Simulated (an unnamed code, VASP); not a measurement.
# Two plane-wave programs on La3ScAs4

INCAR

```
SYSTEM = La3ScAs4
  ALGO = Normal
  EDIFF = 1E-6
  ENCUT = 520
  GGA = PE
  ISIF = 2
  ISMEAR = -1
  LASPH = .True.
  LCHARG = .False.
  LREAL = .False.
  LWAVE = .False.
  NBANDS = 42
  NELM = 60
  PREC = Accurate
  SIGMA = 0.02
```

Contents of KPOINTS:

```
k-points
0
Gamma
  4 4 4
  0 0 0
```

POSCAR

```
La3ScAs4
1.0
    6.1193742677      0.0000000000      0.0000000000
    0.0000000000      6.1193742677      0.0000000000
    0.0000000000      0.0000000000      6.1193742677
Sc As La
1 4 3
Direct
    0.0000000000      0.0000000000      0.0000000000
    0.5000000000      0.5000000000      0.5000000000
    0.0000000000      0.0000000000      0.5000000000
    0.0000000000      0.5000000000      0.0000000000
    0.5000000000      0.0000000000      0.0000000000
    0.5000000000      0.5000000000      0.0000000000
    0.5000000000      0.0000000000      0.5000000000
    0.0000000000      0.5000000000      0.5000000000
```

Input for the unnamed code:

```yaml
crystal:
  lattice:
    - [6.1193742677, 0.0, 0.0]
    - [0.0, 6.1193742677, 0.0]
    - [0.0, 0.0, 6.1193742677]
  atoms:
    - { symbol: Sc, position: [0.0, 0.0, 0.0] }
    - { symbol: As, position: [0.5, 0.5, 0.5] }
    - { symbol: La, position: [0.5, 0.5, 0.0] }
    - { symbol: As, position: [0.0, 0.0, 0.5] }
    - { symbol: La, position: [0.5, 0.0, 0.5] }
    - { symbol: As, position: [0.0, 0.5, 0.0] }
    - { symbol: La, position: [0.0, 0.5, 0.5] }
    - { symbol: As, position: [0.5, 0.0, 0.0] }
kpoints:
  mp_grid: { grid: [4, 4, 4] }
hamiltonian:
  xc: pbe
scf:
  occupations: { method: fermi_dirac, width: 0.02 }
  n_extra_bands: 6
output:
  forces: true
  stress: true
  eigenvalues: true
```

Alike in both runs: task single point; functional PBE; k mesh 4 × 4 × 4; occupations fermi-dirac, width 0.02 eV; no spin polarisation.

|  | VASP | unnamed code |
| --- | --- | --- |
| version | VASP 6.6.1 | unnamed code |
| potentials or method | VASP PAW PBE potentials, release 64 (Sc_sv, As, La) | plane waves, PAW |
| plane-wave cutoff (eV) | 520 | 420 |
| valence electrons in the cell | 64 | 104 |

```tsv
	VASP	unnamed code	unnamed code less VASP
pressure (GPa)	-1.9	-1.9	+0.01
```

With one functional, cell and mesh, what is left measures potentials, basis and numerics. VASP's potentials hold 64 valence electrons a cell and the unnamed code's 104, so a difference there can come from the potentials and not from the codes.

Spin-orbit coupling is off throughout.

Cost of the runs:

- unnamed code: 5.7 s of wall time on 2 threads of an Arm Neoverse V1, started by `dft run input.yaml --threads 2 --pin off --max-ram 3686MiB --backend cpu --events-out ev --progress --plain --runs-dir out`.

Each run was timed once on a shared host, so it is rough. A time includes anything else that the run computed. The unnamed code was a development build.
